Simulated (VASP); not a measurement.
# SrSiH6 (R-3m) in VASP: further runs, part 2 of 2

VASP 6.6.1. The steps go on from the part before.

**3. Single point, r2SCAN+rVV10**

This run uses another cell than the first one, of 9.46 Å³/atom.

File POSCAR:

```
SrSiH6
1.0
    2.2948424587      1.3249279112      4.1484339052
   -2.2948424587      1.3249279112      4.1484339052
    0.0000000000     -2.6498558225      4.1484339051
Sr Si H
1 1 6
Direct
    0.5000000000      0.5000000000      0.5000000000
    0.0000000000      0.0000000000      0.0000000000
    0.6003855155      1.0897353304      0.0897203862
    1.0897353304      0.0897203862      0.6003855155
    0.9102796138      0.3996144845     -0.0897353304
   -0.0897353304      0.9102796138      0.3996144845
    0.3996144845     -0.0897353304      0.9102796138
    0.0897203862      0.6003855155      1.0897353304
```

File INCAR.step1:

```
SYSTEM = SrSiH6
PREC = Accurate ; ENCUT = 520
ISMEAR = -1 ; SIGMA = 0.03
LREAL = .FALSE. ; LASPH = .TRUE.
NELM = 80 ; NBANDS = 20
GGA = PE ; ALGO = Normal
EDIFF = 1E-4 ; LWAVE = .TRUE.
LCHARG = .FALSE.
```

File INCAR.step2:

```
SYSTEM = SrSiH6
PREC = Accurate ; ENCUT = 520
EDIFF = 1E-6 ; ISMEAR = -1
SIGMA = 0.03 ; LREAL = .FALSE.
LASPH = .TRUE. ; NELM = 80
ALGO = Normal ; ISIF = 2
LWAVE = .FALSE. ; LCHARG = .TRUE.
METAGGA = R2SCAN ; LMIXTAU = .TRUE.
LUSE_VDW = .TRUE. ; IVDW_NL = 2
BPARAM = 11.95 ; CPARAM = 0.0093
LELF = .TRUE. ; LVHAR = .TRUE.
NBANDS = 20 ; ISTART = 1
```

File KPOINTS:

```
Automatic mesh
0
G
  6 6 6
  0 0 0
```

Potentials or basis: VASP PAW PBE potentials, release 64 (Sr_sv, Si, H).

Run with:

```
cat potpaw_PBE.64/Sr_sv/POTCAR potpaw_PBE.64/Si/POTCAR potpaw_PBE.64/H/POTCAR > POTCAR
cp INCAR.step1 INCAR
mpirun -np 1 vasp_std > vasp.out
cp INCAR.step2 INCAR
mpirun -np 1 vasp_std > vasp.out
```

OUTCAR:

```text
SYSTEM = SrSiH6
   PREC = Accurate
   ENCUT = 520
   EDIFF = 1E-6
   ISMEAR = -1
   LREAL = .FALSE.
   LASPH = .TRUE.
   NELM = 80
   ISIF = 2
   METAGGA = R2SCAN
   IVDW_NL = 2
   BPARAM = 11.95
   ISTART = 1

 ion  position               nearest neighbor table
   1  0.500  0.500  0.500-   3 2.57   7 2.57   8 2.57   5 2.57   6 2.57   4 2.57   5 2.57   8 2.57
                             7 2.57   3 2.57   4 2.57   6 2.57   2 3.37   2 3.37   2 3.37   2 3.37
   2  0.000  0.000  0.000-   4 1.59   6 1.59   5 1.59   8 1.59   7 1.59   3 1.59   1 3.37   1 3.37
                             1 3.37   1 3.37   1 3.37   1 3.37
   3  0.600  0.090  0.090-   2 1.59   1 2.57   1 2.57
[... 772 lines left out ...]
  in kB       -0.6698922     -0.6698922     -0.2362258      0.0000002     -0.0000000      0.0000000
  external PRESSURE =      -0.5253368 kB  Pullay stress =       0.0000000 kB

 VOLUME and BASIS-vectors are now :
 -----------------------------------------------------------------------------
  energy-cutoff  :      520.00
  volume of cell :       75.68
      direct lattice vectors                 reciprocal lattice vectors
     2.294842459  1.324927911  4.148433905     0.217879880  0.125793007  0.080351608
    -2.294842459  1.324927911  4.148433905    -0.217879880  0.125793007  0.080351608
     0.000000000 -2.649855823  4.148433905     0.000000000 -0.251586015  0.080351608

 POSITION                                       TOTAL-FORCE (eV/Angst)
 -----------------------------------------------------------------------------------
      0.00000     -0.00000      6.22265        -0.000000      0.000000      0.000000
      0.00000      0.00000      0.00000        -0.000000      0.000000      0.000000
      1.17186      0.67661      3.23512         0.008496      0.004891      0.010956
      0.00003     -1.35317      3.23512        -0.000012     -0.009803      0.010956
      1.17190     -0.67655      9.21018         0.008484     -0.004912     -0.010956
     -0.00003      1.35317      9.21018         0.000012      0.009803     -0.010956
     -1.17186     -0.67661      9.21018        -0.008496     -0.004891     -0.010956
     -1.17190      0.67655      3.23512        -0.008484      0.004912      0.010956
 -----------------------------------------------------------------------------------
    total drift:                               -0.000000      0.000000      0.000000

  FREE ENERGIE OF THE ION-ELECTRON SYSTEM (eV)
  ---------------------------------------------------
  free  energy   TOTEN  =       -46.1002356482 eV

  energy  without entropy=      -46.1002356482  energy(sigma->0) =      -46.10023565
```

OUTCAR.step1:

```text
SYSTEM = SrSiH6
   PREC = Accurate
   ENCUT = 520
   ISMEAR = -1
   LREAL = .FALSE.
   LASPH = .TRUE.
[... 799 lines left out ...]
     -0.00003      1.35317      9.21018         0.000008     -0.085849      0.065206
     -1.17186     -0.67661      9.21018         0.074344      0.042932      0.065206
     -1.17190      0.67655      3.23512         0.074352     -0.042918     -0.065206
 -----------------------------------------------------------------------------------
    total drift:                               -0.000000      0.000000      0.000000

  FREE ENERGIE OF THE ION-ELECTRON SYSTEM (eV)
  ---------------------------------------------------
  free  energy   TOTEN  =       -28.6953624829 eV

  energy  without entropy=      -28.6953624828  energy(sigma->0) =      -28.69536248
```

OSZICAR.step1:

```text
N       E                     dE             d eps       ncg     rms          rms(c)
DAV:   1     0.554791859135E+02    0.55479E+02   -0.88991E+03  1600   0.854E+02
DAV:   2    -0.265238323793E+02   -0.82003E+02   -0.79158E+02  2156   0.178E+02
DAV:   3    -0.302959618729E+02   -0.37721E+01   -0.37554E+01  2356   0.333E+01
DAV:   4    -0.303495751342E+02   -0.53613E-01   -0.53582E-01  2220   0.314E+00
DAV:   5    -0.303501896021E+02   -0.61447E-03   -0.61445E-03  2176   0.309E-01    0.143E+01
DAV:   6    -0.291491185408E+02    0.12011E+01   -0.55958E-01  1868   0.382E+00    0.846E+00
DAV:   7    -0.286827940658E+02    0.46632E+00   -0.12732E+00  1964   0.567E+00    0.239E+00
DAV:   8    -0.286925482130E+02   -0.97541E-02   -0.10373E-01  1948   0.158E+00    0.331E+00
DAV:   9    -0.286924711356E+02    0.77077E-04   -0.25827E-03  2200   0.214E-01    0.330E+00
DAV:  10    -0.286921898065E+02    0.28133E-03   -0.40709E-03  2052   0.303E-01    0.522E+00
DAV:  11    -0.287169772310E+02   -0.24787E-01   -0.56475E-02  1780   0.135E+00    0.221E+01
DAV:  12    -0.286944378788E+02    0.22539E-01   -0.79078E-02  1732   0.165E+00    0.160E+00
DAV:  13    -0.286956699770E+02   -0.12321E-02   -0.97174E-03  2204   0.525E-01    0.232E+00
DAV:  14    -0.286953849447E+02    0.28503E-03   -0.33324E-03  1736   0.344E-01    0.135E+00
DAV:  15    -0.286953624829E+02    0.22462E-04   -0.15066E-04  1492   0.809E-02
   1 F= -.28695362E+02 E0= -.28695362E+02  d E =-.104675E-10
```

Run time: 2.7 min. Hardware: 1 thread of Intel Xeon 6975P-C (Granite Rapids), shared host; peak memory 0.51 GiB.

What came out:

```
Free energy            : -46.1002 eV
Pressure               : -0.1 GPa
Largest force          : 0.015 eV/Å
Band gap on the k mesh : 1.75 eV (least direct gap 3.20 eV)
```

Forces in eV/Å, atoms in the order of the input:
```
Sr   0.000  0.000  0.000
Si   0.000  0.000  0.000
H    0.008  0.005  0.011
H    0.000 -0.010  0.011
H    0.008 -0.005 -0.011
H    0.000  0.010 -0.011
H   -0.008 -0.005 -0.011
H   -0.008  0.005  0.011
```

Caveat: the PAW data sets were made with another functional, which shifts forces and pressure a little.

**4. Single point, r2SCAN+rVV10**

This run uses another cell than the first one, of 9.46 Å³/atom.

POSCAR is that of step 3.

File INCAR.step1:

```
SYSTEM = SrSiH6
PREC = Accurate
ENCUT = 520
ISMEAR = -1
SIGMA = 0.03
LREAL = .False.
LASPH = .True.
NELM = 60
NBANDS = 20
GGA = PE
ALGO = Normal
EDIFF = 1E-4
LWAVE = .True.
LCHARG = .False.
```

File INCAR.step2:

```
SYSTEM = SrSiH6
PREC = Accurate
ENCUT = 520
EDIFF = 1E-6
ISMEAR = -1
SIGMA = 0.03
LREAL = .False.
LASPH = .True.
NELM = 60
ALGO = Normal
ISIF = 2
LWAVE = .False.
LCHARG = .False.
METAGGA = R2SCAN
LMIXTAU = .True.
LUSE_VDW = .True.
IVDW_NL = 2
BPARAM = 11.95
CPARAM = 0.0093
NBANDS = 20
ISTART = 1
```

File KPOINTS:

```
regular mesh
0
Gamma
  8 8 8
  0 0 0
```

Potentials or basis: VASP PAW PBE potentials, release 64 (Sr_sv, Si, H).

Run with:

```
cat potpaw_PBE.64/Sr_sv/POTCAR potpaw_PBE.64/Si/POTCAR potpaw_PBE.64/H/POTCAR > POTCAR
cp INCAR.step1 INCAR
mpirun -np 1 vasp_std > vasp.out
cp INCAR.step2 INCAR
mpirun -np 1 vasp_std > vasp.out
```

OUTCAR:

```text
SYSTEM = SrSiH6
   PREC = Accurate
   ENCUT = 520
   EDIFF = 1E-6
   ISMEAR = -1
   LREAL = .False.
   LASPH = .True.
   NELM = 60
   ISIF = 2
   METAGGA = R2SCAN
   IVDW_NL = 2
   BPARAM = 11.95
   ISTART = 1

 ion  position               nearest neighbor table
   1  0.500  0.500  0.500-   3 2.57   7 2.57   8 2.57   5 2.57   6 2.57   4 2.57   5 2.57   8 2.57
                             7 2.57   3 2.57   4 2.57   6 2.57   2 3.37   2 3.37   2 3.37   2 3.37
   2  0.000  0.000  0.000-   4 1.59   6 1.59   5 1.59   8 1.59   7 1.59   3 1.59   1 3.37   1 3.37
                             1 3.37   1 3.37   1 3.37   1 3.37
   3  0.600  0.090  0.090-   2 1.59   1 2.57   1 2.57
   4  0.090  0.090  0.600-   2 1.59   1 2.57   1 2.57
   5  0.910  0.400  0.910-   2 1.59   1 2.57   1 2.57
   6  0.910  0.910  0.400-   2 1.59   1 2.57   1 2.57
   7  0.400  0.910  0.910-   2 1.59   1 2.57   1 2.57
   8  0.090  0.600  0.090-   2 1.59   1 2.57   1 2.57

  LATTYP: Found a trigonal (rhomboedric) cell.
 ALAT       =     4.9225237172
 COS(alpha) =     0.5653295527

  Lattice vectors:

 A1 = (   2.2948424587,   1.3249279112,   4.1484339052)
 A2 = (  -2.2948424587,   1.3249279112,   4.1484339052)
 A3 = (   0.0000000000,  -2.6498558225,   4.1484339051)

Analysis of symmetry for initial positions (statically):
=====================================================================
 Subroutine PRICEL returns:
 Original cell was already a primitive cell.

 Routine SETGRP: Setting up the symmetry group for a
 trigonal (rhombohedral) supercell.

 Subroutine GETGRP returns: Found  6 space group operations
 (whereof  6 operations were pure point group operations)
 out of a pool of 12 trial point group operations.

The static configuration has the point symmetry S_6 .

Analysis of symmetry for dynamics (positions and initial velocities):
=====================================================================
 Subroutine PRICEL returns:
 Original cell was already a primitive cell.

 Routine SETGRP: Setting up the symmetry group for a
 trigonal (rhombohedral) supercell.

 Subroutine GETGRP returns: Found  6 space group operations
 (whereof  6 operations were pure point group operations)
 out of a pool of 12 trial point group operations.

The dynamic configuration has the point symmetry S_6 .

 Subroutine INISYM returns: Found  6 space group operations
 (whereof  6 operations are pure point group operations),
 and found     1 'primitive' translations

----------------------------------------------------------------------------------------

                                     Primitive cell

  volume of cell :      75.6799

  direct lattice vectors                    reciprocal lattice vectors
     2.294842459  1.324927911  4.148433905     0.217879880  0.125793007  0.080351608
    -2.294842459  1.324927911  4.148433905    -0.217879880  0.125793007  0.080351608
     0.000000000 -2.649855823  4.148433905     0.000000000 -0.251586015  0.080351608

  length of vectors
     4.922523717  4.922523717  4.922523717     0.264105857  0.264105857  0.264105857

  position of ions in fractional coordinates (direct lattice)
     0.500000000  0.500000000  0.500000000
     0.000000000  0.000000000  0.000000000
[... 51 lines left out ...]
  0.125000  0.125000  0.000000      6.000000
[... 16 lines left out ...]
 -0.375000  0.250000  0.000000      6.000000
  0.375000 -0.000000 -0.250000      6.000000
 [... further k-points ...]
   k-points           NKPTS =     90   k-points in BZ     NKDIM =     90   number of bands    NBANDS=     20
   number of dos      NEDOS =    301   number of ions     NIONS =      8
   total plane-waves  NPLWV =  64000
   dimension x,y,z NGX =    40 NGY =   40 NGZ =   40
   dimension x,y,z NGXF=    80 NGYF=   80 NGZF=   80
   ions per type =               1   1   6
   NGX,Y,Z   is equivalent  to a cutoff of  13.51, 13.51, 13.51 a.u.
   NGXF,Y,Z  is equivalent  to a cutoff of  27.02, 27.02, 27.02 a.u.
 SYSTEM =  SrSiH6
   PREC   = accura    normal or accurate (medium, high low for compatibility)
   ISTART =      1    job   : 0-new  1-cont  2-samecut
   ICHARG =      0    charge: 1-file 2-atom 10-const
   ISPIN  =      1    spin polarized calculation?
   LNONCOLLINEAR =      F non collinear calculations
   LSORBIT =      F    spin-orbit coupling
   LASPH  =      T    aspherical Exc in radial PAW
   ENCUT  =  520.0 eV  38.22 Ry    6.18 a.u.   9.15  9.15  9.15*2*pi/ulx,y,z
   NELM   =     60;   NELMIN=  2; NELMDL=  0     # of ELM steps
   EDIFF  = 0.1E-05   stopping-criterion for ELM
   LREAL  =      F    real-space projection
   EDIFFG = 0.1E-04   stopping-criterion for IOM
   NSW    =      0    number of steps for IOM
   IBRION =     -1    ionic relax: 0-MD 1-quasi-New 2-CG
   NFREE  =      0    steps in history (QN), initial steepest desc. (CG)
   ISIF   =      2    stress and relaxation
   ISYM   =      2    0-nonsym 1-usesym 2-fastsym
   POTIM  = 0.5000    time-step for ionic-motion
   TEBEG  =    0.0;   TEEND  =   0.0 temperature during run
   PSTRESS=    0.0 pullay stress
   NELECT =      20.0000    total number of electrons
   NUPDOWN=      -1.0000    fix difference up-down
   EMIN   =  10.00;   EMAX   =-10.00  energy-range for DOS
   EFERMI =   0.00;   METHOD = LEGACY
   ISMEAR =    -1;   SIGMA  =   0.03  broadening in eV -4-tet -1-fermi 0-gaus
   EFERMI_NEDOS =   21; number of points for ismear=-14 and -15
   IALGO  =     38    algorithm
   IMIX   =      4    mixing-type and parameters
     AMIX     =   0.40;   BMIX     =  1.00
     AMIX_MAG =   1.60;   BMIX_MAG =  1.00
  volume/ion in A,a.u.               =       9.46        63.84
  Fermi-wavevector in a.u.,A,eV,Ry     =   1.050569  1.985288 15.016690  1.103696
  Thomas-Fermi vector in A             =   2.185578
   LORBIT       =      0    0 simple, 1 ext, 2 COOP (PROOUT), +10 PAW based schemes
   METAGGA = R2SCAN    functional components
   LHFCALC =     F    Hartree Fock is set to
   AEXX    =    0.0000 exact exchange contribution
   IVDW_NL    =     2    kernel type
   BPARAM     =11.9500
   IVDW    =     0    specifies the selected vdW correction
   LEPSILON=     F    determine dielectric tensor
   LRPA    =     F    only Hartree local field effects (RPA)
 non-spin polarized calculation
  energy-cutoff  :      520.00
  volume of cell :       75.68
 maximum number of plane-waves:      2079
 NGX is ok and might be reduce to    40

 number of electron      20.0000000 magnetization

 Free energy of the ion-electron system (eV)
  ---------------------------------------------------
  ext. energy  EPLUGINS =         0.00000000
  ---------------------------------------------------
  free energy    TOTEN  =       -46.10037740 eV

  energy without entropy =      -46.10037740  energy(sigma->0) =      -46.10037740

 E-fermi :   2.7262     XC(G=0):  -9.5045

 val. band max:        2.0346920515   @ k =   0.5000   0.5000   0.1250
 cond. band min:       3.7800767484   @ k =   0.0000   0.0000   0.0000
 fundamental gap:      1.7453846969
 Fermi energy:         2.7262106835

 k-point     1 :       0.0000    0.0000    0.0000
  band No.  band energies     occupation
      1     -34.0968      2.00000
      2     -15.5720      2.00000
      3     -15.4221      2.00000
      4     -15.4221      2.00000
      5      -8.7739      2.00000
      6      -2.2659      2.00000
[... 541 lines left out ...]
     19      12.1145      0.00000
     20      12.2715      0.00000

 [... further k-points ...]

------------------------ aborting loop because EDIFF is reached ----------------------------------------

  FORCE on cell =-STRESS in cart. coord.  units (eV):
  Direction    XX          YY          ZZ          XY          YZ          ZX
  --------------------------------------------------------------------------------------
  -------------------------------------------------------------------------------------
  Total       -0.0315960     -0.0315960     -0.0109188     -0.0000000     -0.0000000      0.0000000
  in kB       -0.6689017     -0.6689017     -0.2311569     -0.0000000     -0.0000000      0.0000000
  external PRESSURE =      -0.5229868 kB  Pullay stress =       0.0000000 kB

 VOLUME and BASIS-vectors are now :
 -----------------------------------------------------------------------------
  energy-cutoff  :      520.00
  volume of cell :       75.68
      direct lattice vectors                 reciprocal lattice vectors
     2.294842459  1.324927911  4.148433905     0.217879880  0.125793007  0.080351608
    -2.294842459  1.324927911  4.148433905    -0.217879880  0.125793007  0.080351608
     0.000000000 -2.649855823  4.148433905     0.000000000 -0.251586015  0.080351608

 POSITION                                       TOTAL-FORCE (eV/Angst)
 -----------------------------------------------------------------------------------
      0.00000     -0.00000      6.22265        -0.000000      0.000000     -0.000000
      0.00000      0.00000      0.00000        -0.000000      0.000000     -0.000000
      1.17186      0.67661      3.23512         0.008411      0.004842      0.010924
      0.00003     -1.35317      3.23512        -0.000012     -0.009706      0.010924
      1.17190     -0.67655      9.21018         0.008399     -0.004863     -0.010924
     -0.00003      1.35317      9.21018         0.000012      0.009706     -0.010924
     -1.17186     -0.67661      9.21018        -0.008411     -0.004842     -0.010924
     -1.17190      0.67655      3.23512        -0.008399      0.004863      0.010924
 -----------------------------------------------------------------------------------
    total drift:                               -0.000000      0.000000      0.000000

  FREE ENERGIE OF THE ION-ELECTRON SYSTEM (eV)
  ---------------------------------------------------
  free  energy   TOTEN  =       -46.1003773974 eV

  energy  without entropy=      -46.1003773974  energy(sigma->0) =      -46.10037740
```

Wall time 4.7 min (1 thread of Intel Xeon 6975P-C (Granite Rapids), shared host); peak memory 0.57 GiB.

Results:

* Free energy: -46.1004 eV
* Pressure: -0.1 GPa
* Largest force: 0.015 eV/Å
* Band gap on the k mesh: 1.75 eV (least direct gap 3.20 eV)

Forces in eV/Å, atoms in the order of the input:
```
Sr   0.000  0.000  0.000
Si   0.000  0.000  0.000
H    0.008  0.005  0.011
H    0.000 -0.010  0.011
H    0.008 -0.005 -0.011
H    0.000  0.010 -0.011
H   -0.008 -0.005 -0.011
H   -0.008  0.005  0.011
```

Caveat: the PAW data sets were made with another functional, which shifts forces and pressure a little. A k mesh can miss the band edges.

**5. The runs side by side**

```csv
level,cell,k mesh,gap on the mesh (eV),pressure (GPa),largest force (eV/Å)
PBEsol,"a = 4.888 Å, angles 55.5°, 8 atoms, atomic positions A",6 × 6 × 6,0.94,0.0,0.01
r2SCAN+rVV10,"a = 4.923 Å, angles 55.6°, 8 atoms, atomic positions B",6 × 6 × 6,1.75,-0.1,0.01
r2SCAN+rVV10,"a = 4.923 Å, angles 55.6°, 8 atoms, atomic positions B",8 × 8 × 8,1.75,-0.1,0.01
```

Alike in all rows: task single point; potentials or basis VASP PAW PBE potentials, release 64 (Sr_sv, Si, H); no spin polarisation; cutoff (eV) 520; smearing fermi-dirac 0.03 eV.

Caveats: the PAW data sets were made with another functional, which shifts forces and pressure a little.

Total energies depend on the potentials used, so only differences within one code and one set of settings carry meaning.
